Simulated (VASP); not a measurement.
Crystal: SnO.

```xyz
4
Lattice="3.7881 0.0000 0.0000 0.0000 3.7881 0.0000 0.0000 0.0000 4.8541" Properties=species:S:1:pos:R:3 pbc="T T T"
Sn    1.8940    0.0000    3.7116
Sn    0.0000    1.8940    1.1425
O     0.0000    0.0000    0.0000
O     1.8940    1.8940    0.0000
```

Base run:

- Program: VASP 6.6.1
- Functional: revPBE
- Dispersion: D3(BJ)
- Potentials or basis: VASP PAW PBE potentials, release 64 (Sn_d, O)
- Cutoff: 520 eV
- k mesh: 7 × 7 × 6
- Occupations: fermi-dirac, width 0.05 eV
- Spin: no spin polarisation

Its results: band gap on the k mesh 0.30 eV (least direct gap 2.08 eV); pressure 3.8 GPa; largest force 0.926 eV/Å.

The run is repeated on the same cell with these changes: functional from revPBE to r2SCAN; dispersion from D3(BJ) to D4. What comes out?

Band gap on the k mesh 0.42 eV (least direct gap 2.36 eV); pressure 1.4 GPa; largest force 0.314 eV/Å.

Several settings changed at once.

Caveats: semilocal functionals underestimate gaps, and a narrow one can read as zero; the PAW data sets were made with another functional, which shifts forces and pressure a little; spin-orbit coupling is left out, which moves the levels of the heavy elements; the cell stands under pressure (at least some runs).

A k mesh can miss the band edges.

Wall time of the runs with 4 atoms in the input: revPBE+D3(BJ) single point, 37 s; r2SCAN+D4 single point, 95 s. They ran on one MPI rank of Intel Xeon 6975P-C (Granite Rapids). Launch command: `mpirun -np 1 vasp_std > vasp.out`. The times give a sense of scale, and aren't a controlled comparison. The hosts were shared, so the times are rough.
